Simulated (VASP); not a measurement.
The system is Co.

```
Co
1.0
     2.39957    0.00000    0.00000
    -1.19978    2.07809    0.00000
     0.00000    0.00000    3.86569
Co
2
Direct
  0.33333 0.66667 0.25000
  0.66667 0.33333 0.75000
```

Base run:

- Program: VASP 6.6.1
- Functional: LDA
- Potentials or basis: VASP PAW LDA potentials, release 64 (Co)
- Cutoff: 600 eV
- k mesh: 15 × 15 × 8
- Occupations: gaussian, width 0.03 eV
- Spin: no spin polarisation

Its results: band gap on the k mesh zero (bands 9 and 10 overlap by 1.74 eV); pressure -2.0 GPa.

Question: The run is repeated on the same cell with these changes: occupations from gaussian, width 0.03 eV to methfessel-paxton, width 0.6 eV. What comes out?

Answer: Band gap on the k mesh zero (bands 9 and 10 overlap by 1.74 eV); pressure -0.9 GPa.

Caveats: the run has no spin polarisation; so wide a smearing shifts energies and pressures (at least some runs).

Of two timed runs behind this (LDA single point; inputs of 2 atoms), the shorter took 34 s of wall time and the longer 43 s, on one MPI rank of Intel Xeon 8481C. Launch command: `mpirun -np 1 vasp_std > vasp.out`. The hosts were shared with other jobs, which can slow a run.
